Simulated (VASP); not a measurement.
AgI: single point with PBEsol

AgI:

```
CELL_PARAMETERS angstrom
0.00000 3.23650 3.23650
3.23650 0.00000 3.23650
3.23650 3.23650 0.00000
ATOMIC_POSITIONS crystal
Ag 0.00000 0.00000 0.00000
I 0.75000 0.75000 0.75000
```

```yaml
Program: VASP 6.6.1
Task: single point
Functional: PBEsol
Potentials_or_basis: VASP PAW PBE potentials, release 64 (Ag, I)
Cutoff: 500 eV
k_mesh: 10 × 10 × 10
Occupations: gaussian, width 0.05 eV
Spin: no spin polarisation
```

The pressure is -0.4 GPa. The band gap on the k mesh is 1.20 eV.

Levels at points of the mesh, in eV from the valence-band top:
```
           k point  band 6  band 7  band 8  band 9  band 10  band 11  band 12  band 13
(0.00, 0.00, 0.00)   -3.13    0.00    0.00    0.00     1.20     5.65     5.65     5.65
(0.50, 0.00, 0.00)   -3.10   -2.98   -0.74   -0.74     2.65     6.14     6.14     7.09
(0.50, 0.50, 0.00)   -3.01   -2.66   -1.84   -1.84     3.46     3.76     8.40     9.59
```

Wall time 53 s on 1 thread of Oxide Virtual Turin-like Processor, on a shared host, peak memory 0.19 GiB.

Caveat: the PAW data sets were made with another functional, which shifts forces and pressure a little; spin-orbit coupling is left out, which moves the levels of the heavy elements. As with any semilocal functional, this PBEsol gap is likely too small.
